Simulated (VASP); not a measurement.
# SiC (F-43m) in VASP: further runs

The runs below take SiC through single point, with LDA.

All numbers are computed with VASP 6.6.1; they aren't measurements. Logs are shortened: lines on timing, memory, paths and dates and some standing lists are left out, and cuts for length are marked.

## (1) The cell of the first run

It takes space group F-43m (No. 216, cubic). Conventional cell: a = 4.285 Å, b = 4.285 Å, c = 4.285 Å, α = 90.00°, β = 90.00°, γ = 90.00°. Within 2.5 Å of Si (site symmetry -43m) lie 4 C at 1.86 Å. Within 2.5 Å of C (site symmetry -43m) lie 4 Si at 1.86 Å.

## (2) Single point, LDA (9.84 Å³/atom)

INCAR reads:

```
ALGO = Normal ; EDIFF = 1E-6
ENCUT = 600 ; GGA_COMPAT = False
ISIF = 2 ; ISMEAR = 0
LASPH = True ; LCHARG = False
LREAL = False ; LWAVE = False
NBANDS = 11 ; NELM = 120
PREC = Accurate ; SIGMA = 0.02
```

KPOINTS reads:

```
k-points
0
Gamma
  10 10 10
```

POSCAR reads:

```
SiC
1.0
    0.0000000000      2.1426679290      2.1426679290
    2.1426679290      0.0000000000      2.1426679290
    2.1426679290      2.1426679290      0.0000000000
Si C
1 1
Direct
    0.7500000000      0.7500000000      0.7500000000
    0.0000000000      0.0000000000      0.0000000000
```

Potentials or basis: VASP PAW LDA potentials, release 64 (Si, C).

On the command line:

```bash
cat potpaw_LDA.64/Si/POTCAR potpaw_LDA.64/C/POTCAR > POTCAR
mpirun -np 1 vasp_std > vasp.out
```

OUTCAR:

```text
EDIFF = 1E-6
   ENCUT = 600
   ISIF = 2
   ISMEAR = 0
   LASPH = True
   LREAL = False
   NELM = 120
   PREC = Accurate

 ion  position               nearest neighbor table
   1  0.750  0.750  0.750-   2 1.86   2 1.86   2 1.86   2 1.86
   2  0.000  0.000  0.000-   1 1.86   1 1.86   1 1.86   1 1.86

  LATTYP: Found a face centered cubic cell.
 ALAT       =     4.2853358580

  Lattice vectors:

 A1 = (   0.0000000000,   2.1426679290,   2.1426679290)
 A2 = (   2.1426679290,   0.0000000000,   2.1426679290)
 A3 = (   2.1426679290,   2.1426679290,   0.0000000000)

Analysis of symmetry for initial positions (statically):
=====================================================================
 Subroutine PRICEL returns:
 Original cell was already a primitive cell.

 Routine SETGRP: Setting up the symmetry group for a
 face centered cubic supercell.

 Subroutine GETGRP returns: Found 24 space group operations
 (whereof 24 operations were pure point group operations)
 out of a pool of 48 trial point group operations.

The static configuration has the point symmetry T_d .

Analysis of symmetry for dynamics (positions and initial velocities):
=====================================================================
 Subroutine PRICEL returns:
 Original cell was already a primitive cell.

 Routine SETGRP: Setting up the symmetry group for a
 face centered cubic supercell.

 Subroutine GETGRP returns: Found 24 space group operations
 (whereof 24 operations were pure point group operations)
 out of a pool of 48 trial point group operations.

The dynamic configuration has the point symmetry T_d .

 Subroutine INISYM returns: Found 24 space group operations
 (whereof 24 operations are pure point group operations),
 and found     1 'primitive' translations

----------------------------------------------------------------------------------------

                                     Primitive cell

  volume of cell :      19.6741

  direct lattice vectors                    reciprocal lattice vectors
     0.000000000  2.142667929  2.142667929    -0.233353938  0.233353938  0.233353938
     2.142667929  0.000000000  2.142667929     0.233353938 -0.233353938  0.233353938
     2.142667929  2.142667929  0.000000000     0.233353938  0.233353938 -0.233353938

  length of vectors
     3.030190045  3.030190045  3.030190045     0.404180878  0.404180878  0.404180878

  position of ions in fractional coordinates (direct lattice)
     0.750000000  0.750000000  0.750000000
     0.000000000  0.000000000  0.000000000

  ion indices of the primitive-cell ions
   primitive index   ion index
                 1           1
                 2           2

----------------------------------------------------------------------------------------

 KPOINTS: k-points

Automatic generation of k-mesh.
 Grid dimensions read from file:
 generate k-points for:   10   10   10

 Generating k-lattice:

  Cartesian coordinates                     Fractional coordinates (reciprocal lattice)
    -0.023335394  0.023335394  0.023335394     0.100000000  0.000000000  0.000000000
     0.023335394 -0.023335394  0.023335394     0.000000000  0.100000000  0.000000000
     0.023335394  0.023335394 -0.023335394     0.000000000  0.000000000  0.100000000

  Length of vectors
     0.040418088  0.040418088  0.040418088

  Shift w.r.t. Gamma in fractional coordinates (k-lattice)
     0.000000000  0.000000000  0.000000000

 Subroutine IBZKPT returns following result:
 ===========================================

 Found     47 irreducible k-points:

 Following reciprocal coordinates:
            Coordinates               Weight
  0.000000  0.000000  0.000000      1.000000
  0.100000  0.000000  0.000000      8.000000
  0.200000  0.000000  0.000000      8.000000
  0.300000  0.000000  0.000000      8.000000
  0.400000  0.000000  0.000000      8.000000
  0.500000  0.000000  0.000000      4.000000
[... 16 lines left out ...]
  0.300000  0.300000  0.000000      6.000000
  0.400000  0.300000  0.000000     24.000000
 [... further k-points ...]
   k-points           NKPTS =     47   k-points in BZ     NKDIM =     47   number of bands    NBANDS=     11
   number of dos      NEDOS =    301   number of ions     NIONS =      2
   total plane-waves  NPLWV =  13824
   dimension x,y,z NGX =    24 NGY =   24 NGZ =   24
   dimension x,y,z NGXF=    48 NGYF=   48 NGZF=   48
   ions per type =               1   1
   NGX,Y,Z   is equivalent  to a cutoff of  13.17, 13.17, 13.17 a.u.
   NGXF,Y,Z  is equivalent  to a cutoff of  26.33, 26.33, 26.33 a.u.
 SYSTEM =  unknown system
   PREC   = accura    normal or accurate (medium, high low for compatibility)
   ISTART =      0    job   : 0-new  1-cont  2-samecut
   ICHARG =      2    charge: 1-file 2-atom 10-const
   ISPIN  =      1    spin polarized calculation?
   LNONCOLLINEAR =      F non collinear calculations
   LSORBIT =      F    spin-orbit coupling
   LASPH  =      T    aspherical Exc in radial PAW
   ENCUT  =  600.0 eV  44.10 Ry    6.64 a.u.   6.05  6.05  6.05*2*pi/ulx,y,z
   NELM   =    120;   NELMIN=  2; NELMDL= -5     # of ELM steps
   EDIFF  = 0.1E-05   stopping-criterion for ELM
   LREAL  =      F    real-space projection
   EDIFFG = 0.1E-04   stopping-criterion for IOM
   NSW    =      0    number of steps for IOM
   IBRION =     -1    ionic relax: 0-MD 1-quasi-New 2-CG
   NFREE  =      0    steps in history (QN), initial steepest desc. (CG)
   ISIF   =      2    stress and relaxation
   ISYM   =      2    0-nonsym 1-usesym 2-fastsym
   POTIM  = 0.5000    time-step for ionic-motion
   TEBEG  =    0.0;   TEEND  =   0.0 temperature during run
   PSTRESS=    0.0 pullay stress
   NELECT =       8.0000    total number of electrons
   NUPDOWN=      -1.0000    fix difference up-down
   EMIN   =  10.00;   EMAX   =-10.00  energy-range for DOS
   EFERMI =   0.00;   METHOD = LEGACY
   ISMEAR =     0;   SIGMA  =   0.02  broadening in eV -4-tet -1-fermi 0-gaus
   EFERMI_NEDOS =   21; number of points for ismear=-14 and -15
   IALGO  =     38    algorithm
   IMIX   =      4    mixing-type and parameters
     AMIX     =   0.40;   BMIX     =  1.00
     AMIX_MAG =   1.60;   BMIX_MAG =  1.00
  volume/ion in A,a.u.               =       9.84        66.38
  Fermi-wavevector in a.u.,A,eV,Ry     =   1.212849  2.291952 20.014197  1.471002
  Thomas-Fermi vector in A             =   2.348320
   LORBIT       =      0    0 simple, 1 ext, 2 COOP (PROOUT), +10 PAW based schemes
   GGA     = CA    functional components
   LHFCALC =     F    Hartree Fock is set to
   AEXX    =    0.0000 exact exchange contribution
   IVDW    =     0    specifies the selected vdW correction
   LEPSILON=     F    determine dielectric tensor
   LRPA    =     F    only Hartree local field effects (RPA)
 non-spin polarized calculation
 Gauss-broadening in eV      SIGMA  =   0.02
  energy-cutoff  :      600.00
  volume of cell :       19.67
 maximum number of plane-waves:       666
   NGX = 13   NGY = 13   NGZ = 13

 number of electron       7.9999999 magnetization

 Free energy of the ion-electron system (eV)
  ---------------------------------------------------
  ext. energy  EPLUGINS =         0.00000000
  ---------------------------------------------------
  free energy    TOTEN  =       -16.62918531 eV

  energy without entropy =      -16.62918531  energy(sigma->0) =      -16.62918531

 E-fermi :   8.7887     XC(G=0): -11.7726

 val. band max:        8.6446279355   @ k =   0.0000   0.0000   0.0000
 cond. band min:       9.9052967841   @ k =   0.5000   0.5000   0.0000
 fundamental gap:      1.2606688485
 Fermi energy:         8.7887350318

 k-point     1 :       0.0000    0.0000    0.0000
  band No.  band energies     occupation
      1      -7.0704      2.00000
      2       8.6446      2.00000
      3       8.6446      2.00000
      4       8.6446      2.00000
      5      15.5340      0.00000
      6      16.1918      0.00000
      7      16.1918      0.00000
      8      16.1918      0.00000
      9      23.4015      0.00000
     10      23.4015      0.00000
     11      25.6116      0.00000

 k-point     2 :       0.1000    0.0000    0.0000
  band No.  band energies     occupation
      1      -6.8665      2.00000
      2       7.6389      2.00000
      3       8.5090      2.00000
      4       8.5090      2.00000
      5      15.6397      0.00000
      6      16.4411      0.00000
      7      16.4411      0.00000
      8      16.5912      0.00000
      9      22.3982      0.00000
     10      22.3982      0.00000
     11      25.1572      0.00000

 k-point     3 :       0.2000    0.0000    0.0000
  band No.  band energies     occupation
      1      -6.2628      2.00000
      2       5.4822      2.00000
      3       8.1980      2.00000
      4       8.1980      2.00000
      5      15.2536      0.00000
      6      16.7889      0.00000
      7      16.7889      0.00000
      8      17.8285      0.00000
      9      21.7140      0.00000
     10      21.7140      0.00000
     11      24.2784      0.00000

 k-point     4 :       0.3000    0.0000    0.0000
  band No.  band energies     occupation
      1      -5.2920      2.00000
      2       3.0957      2.00000
      3       7.8782      2.00000
      4       7.8782      2.00000
      5      14.8446      0.00000
      6      16.5905      0.00000
      7      16.5905      0.00000
      8      18.6926      0.00000
      9      22.5996      0.00000
     10      22.5996      0.00000
     11      24.0928      0.00000
[... 239 lines left out ...]
 k-point    22 :      -0.2000    0.2000    0.0000
  band No.  band energies     occupation
      1      -4.9674      2.00000
      2       3.8041      2.00000
      3       5.3131      2.00000
      4       7.9962      2.00000
      5      15.3572      0.00000
      6      17.0195      0.00000
      7      17.2378      0.00000
      8      18.1328      0.00000
      9      20.3097      0.00000
     10      24.3797      0.00000
     11      28.2389      0.00000

 k-point    23 :       0.3000    0.3000    0.0000
  band No.  band energies     occupation
      1      -4.6922      2.00000
      2       4.3251      2.00000
      3       6.2035      2.00000
      4       6.2035      2.00000
      5      11.8207      0.00000
      6      14.3348      0.00000
      7      20.5228      0.00000
      8      20.5228      0.00000
      9      21.5478      0.00000
     10      26.0588      0.00000
     11      30.7837      0.00000

 k-point    24 :       0.4000    0.3000    0.0000
  band No.  band energies     occupation
      1      -3.7737      2.00000
      2       3.0533      2.00000
      3       5.3790      2.00000
      4       5.9337      2.00000
      5      11.4870      0.00000
      6      14.3589      0.00000
      7      20.6773      0.00000
      8      20.9038      0.00000
      9      22.8336      0.00000
     10      27.0763      0.00000
     11      30.5338      0.00000

 [... further k-points ...]

------------------------ aborting loop because EDIFF is reached ----------------------------------------

  FORCE on cell =-STRESS in cart. coord.  units (eV):
  Direction    XX          YY          ZZ          XY          YZ          ZX
  --------------------------------------------------------------------------------------
  -------------------------------------------------------------------------------------
  Total        0.9420027      0.9420027      0.9420027     -0.0000000     -0.0000000     -0.0000000
  in kB       76.7128535     76.7128535     76.7128535     -0.0000000     -0.0000000     -0.0000000
  external PRESSURE =      76.7128535 kB  Pullay stress =       0.0000000 kB

 VOLUME and BASIS-vectors are now :
 -----------------------------------------------------------------------------
  energy-cutoff  :      600.00
  volume of cell :       19.67
      direct lattice vectors                 reciprocal lattice vectors
     0.000000000  2.142667929  2.142667929    -0.233353938  0.233353938  0.233353938
     2.142667929  0.000000000  2.142667929     0.233353938 -0.233353938  0.233353938
     2.142667929  2.142667929  0.000000000     0.233353938  0.233353938 -0.233353938

 POSITION                                       TOTAL-FORCE (eV/Angst)
 -----------------------------------------------------------------------------------
      3.21400      3.21400      3.21400         0.000000      0.000000     -0.000000
      0.00000      0.00000      0.00000        -0.000000     -0.000000      0.000000
 -----------------------------------------------------------------------------------
    total drift:                                0.000000      0.000000      0.000000

  FREE ENERGIE OF THE ION-ELECTRON SYSTEM (eV)
  ---------------------------------------------------
  free  energy   TOTEN  =       -16.6291853094 eV

  energy  without entropy=      -16.6291853094  energy(sigma->0) =      -16.62918531
```

Run time: 5.2 s. Hardware: 1 thread of Intel Xeon 8481C, shared host; peak memory 0.13 GiB.

What came out:

```
Free energy            : -16.6292 eV
Pressure               : 7.7 GPa
Band gap on the k mesh : 1.26 eV (least direct gap 4.55 eV)
```

Levels at points of the mesh, in eV from the valence-band top:
| k point | band 1 | band 2 | band 3 | band 4 | band 5 | band 6 | band 7 | band 8 |
| --- | --- | --- | --- | --- | --- | --- | --- | --- |
| (0.00, 0.00, 0.00) | -15.71 | 0.00 | 0.00 | 0.00 | 6.89 | 7.55 | 7.55 | 7.55 |
| (0.50, 0.00, 0.00) | -11.90 | -8.84 | -1.06 | -1.06 | 5.85 | 7.34 | 7.34 | 10.20 |
| (0.50, 0.50, 0.00) | -10.37 | -7.98 | -3.29 | -3.29 | 1.26 | 4.37 | 14.42 | 14.42 |

Caveat: the cell stands under pressure. A k mesh can miss the band edges.

## (3) Single point, LDA

This run uses another cell than the first one, of 10.14 Å³/atom.

INCAR reads:

```
  ALGO = Normal
  EDIFF = 1E-6
  ENCUT = 600
  GGA_COMPAT = False
  ISIF = 2
  ISMEAR = 0
  LASPH = True
  LCHARG = True
  LELF = True
  LREAL = False
  LVHAR = True
  LWAVE = False
  NBANDS = 11
  NELM = 120
  PREC = Accurate
  SIGMA = 0.02
```

KPOINTS is that of step 2.

POSCAR reads:

```
SiC
1.0
    0.0000000000      2.1645333977      2.1645333977
    2.1645333977      0.0000000000      2.1645333977
    2.1645333977      2.1645333977      0.0000000000
Si C
1 1
Direct
    0.7500000000      0.7500000000      0.7500000000
    0.0000000000      0.0000000000      0.0000000000
```

Potentials or basis: VASP PAW LDA potentials, release 64 (Si, C).

On the command line:

```bash
cat potpaw_LDA.64/Si/POTCAR potpaw_LDA.64/C/POTCAR > POTCAR
mpirun -np 1 vasp_std > vasp.out
```

Run time: 7 s. Hardware: 1 thread of Intel Xeon 8481C, shared host; peak memory 0.13 GiB.

It converged, with:

| Quantity | Value |
| --- | --- |
| Free energy | -16.6446 eV |
| Pressure | 0.2 GPa |
| Band gap on the k mesh | 1.29 eV (least direct gap 4.52 eV) |

Levels at points of the mesh, in eV from the valence-band top:
| k point | band 1 | band 2 | band 3 | band 4 | band 5 | band 6 | band 7 | band 8 |
| --- | --- | --- | --- | --- | --- | --- | --- | --- |
| (0.00, 0.00, 0.00) | -15.47 | 0.00 | 0.00 | 0.00 | 6.53 | 7.33 | 7.33 | 7.33 |
| (0.50, 0.00, 0.00) | -11.78 | -8.67 | -1.06 | -1.06 | 5.57 | 7.21 | 7.21 | 10.03 |
| (0.50, 0.50, 0.00) | -10.28 | -7.88 | -3.23 | -3.23 | 1.29 | 4.26 | 14.06 | 14.06 |

A k mesh can miss the band edges.

## (4) Single point, LDA (10.75 Å³/atom)

This run uses another cell than the first one, of 10.75 Å³/atom.

INCAR reads:

```
SYSTEM = SiC
  PREC = Accurate
  ENCUT = 600
  EDIFF = 1E-6
  ISMEAR = 0
  SIGMA = 0.02
  LREAL = .FALSE.
  LASPH = .TRUE.
  NELM = 120
  ALGO = Normal
  ISIF = 2
  LWAVE = .FALSE.
  LCHARG = .FALSE.
  NBANDS = 11
  GGA_COMPAT = .FALSE.
```

KPOINTS reads:

```
regular mesh
0
G
  10 10 10
  0 0 0
```

POSCAR reads:

```
SiC
1.0
    0.0000000000      2.2069860068      2.2069860068
    2.2069860068      0.0000000000      2.2069860068
    2.2069860068      2.2069860068      0.0000000000
Si C
1 1
Direct
    0.7500000000      0.7500000000      0.7500000000
    0.0000000000      0.0000000000      0.0000000000
```

On the command line:

```bash
cat potpaw_LDA.64/Si/POTCAR potpaw_LDA.64/C/POTCAR > POTCAR
mpirun -np 1 vasp_std > vasp.out
```

It took 8.1 s on 1 thread of Intel Xeon 8481C, shared host; peak memory 0.14 GiB.

Results (log left out):

```yaml
Free_energy: -16.6002 eV
Pressure: -11.7 GPa
Band_gap_on_the_k_mesh: 1.34 eV (least direct gap 4.46 eV)
```

Levels at points of the mesh, in eV from the valence-band top:
```csv
k point,band 2,band 3,band 4,band 5,band 6,band 7
"(0.00, 0.00, 0.00)",0.00,0.00,0.00,5.84,6.94,6.94
"(0.50, 0.00, 0.00)",-8.35,-1.05,-1.05,5.05,6.98,6.98
"(0.50, 0.50, 0.00)",-7.69,-3.12,-3.12,1.34,4.06,13.39
```

Caveat: the cell stands under tension.

## (5) Summary

```csv
cell,gap on the mesh (eV),pressure (GPa)
"a = 3.030 Å, angles 60.0°, 2 atoms",1.26,7.7
"a = 3.061 Å, angles 60.0°, 2 atoms",1.29,0.2
"a = 3.121 Å, angles 60.0°, 2 atoms",1.34,-11.7
```

Alike in all rows: task single point; level LDA; potentials or basis VASP PAW LDA potentials, release 64 (Si, C); no spin polarisation; k mesh 10 × 10 × 10; cutoff (eV) 600; smearing gaussian 0.02 eV.

Caveats: the cell stands under pressure (at least some runs); the cell stands under tension (at least some runs).

Total energies depend on the potentials used, so only differences within one code and one set of settings carry meaning.
